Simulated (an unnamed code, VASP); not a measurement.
Two plane-wave programs on MnAs

```
CELL_PARAMETERS angstrom
3.71000 0.00000 0.00000
-1.85500 3.21295 0.00000
0.00000 0.00000 5.69100
ATOMIC_POSITIONS crystal
As 0.66667 0.33333 0.75000
As 0.33333 0.66667 0.25000
Mn 0.00000 0.00000 0.50000
Mn 0.00000 0.00000 0.00000
```

Alike in both runs: functional PBE-based screened hybrid with a share of 0.25 of exact exchange and HFSCREEN = 0.3; k mesh 4 × 4 × 3; occupations fermi-dirac, width 0.05 eV; collinear spin.

|  | VASP | unnamed code |
| --- | --- | --- |
| version | VASP 6.6.1 | unnamed code |
| potentials or method | VASP PAW PBE potentials, release 64 (As, Mn_pv) | unnamed-code PAW |
| plane-wave cutoff (eV) | 400 | 420 |
| valence electrons in the cell | 36 | 60 |
| task | single point | band structure |

|  | VASP | unnamed code | unnamed code less VASP |
| --- | --- | --- | --- |
| gap on the k mesh at the Fermi level (eV) | none | none | - |
| pressure (GPa) | 8.6 | 9.3 | +0.62 |
| traceless stress, the component that is largest in VASP (GPa) | 0.10 | 0.04 | -0.061 |
| net moment per atom (μB) | 1.99 | 1.99 | -0.001 |
| size of the moment on the site where the two differ most (μB) | 4.08 | 4.02 | -0.061 |

VASP's potentials were made for PBE, not for PBE-based screened hybrid. Site moments also hang on the region over which each program counts them. A gap of «none» marks a metal or a gap that the smearing closes. VASP's potentials hold 36 valence electrons a cell and the unnamed code's 60, so a difference there can come from the potentials and not from the codes.

The k mesh is coarse, so the values compare programs but aren't converged. Noted on the unnamed code's run: the magnetic or orbital state may not be the lowest.

How long it took:

- unnamed code: 8.9 min of wall time on 2 threads of an Intel Xeon Platinum 8259CL (Skylake/Cascade Lake), started by `dft run input.yaml --threads 2 --pin off --max-ram 5632MiB --backend cpu --events-out ev --progress --plain --runs-dir out`.

Each time is that of a single run on a host shared with other jobs, which can slow it. A time includes anything else that the run computed. The unnamed code was a development build. These times show the scale of the cost.
